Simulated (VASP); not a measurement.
Input of a VASP 6.6.1 run:

Contents of INCAR:

```
SYSTEM = Zn
  ALGO = Normal
  EDIFF = 1E-6
  ENCUT = 520
  GGA = PS
  ISIF = 2
  ISMEAR = 1
  LASPH = .TRUE.
  LCHARG = .FALSE.
  LREAL = .FALSE.
  LWAVE = .FALSE.
  NBANDS = 19
  NELM = 60
  PREC = Accurate
  SIGMA = 0.1
```

KPOINTS

```
k-points
0
G
  14 14 7
  0 0 0
```

Contents of POSCAR:

```
Zn
1.0
    2.6089106029      0.0000000000      0.0000000000
   -1.3044553015      2.2593828583      0.0000000000
    0.0000000000      0.0000000000      4.5760659240
Zn
2
Direct
    0.3333333333      0.6666666667      0.2500000000
    0.6666666667      0.3333333333      0.7500000000
```

Potentials or basis: VASP PAW PBE potentials, release 64 (Zn).

The run is started by

```console
$ cat potpaw_PBE.64/Zn/POTCAR > POTCAR
$ mpirun -np 1 vasp_std > vasp.out
```

(1) Estimate the pressure.

(2) What does it give for the band gap on the k mesh?

## Answers

(1) 4.6 GPa.

(2) zero (bands 12 and 13 overlap by 3.61 eV).

Caveat: the cell stands under pressure; the PAW data sets were made with another functional, which shifts forces and pressure a little.

Run time: the PBEsol single point behind this (2 atoms in its input) took 39 s (wall time) on one MPI rank of Intel Xeon Platinum 8259CL (Skylake/Cascade Lake). The host was shared with other jobs.
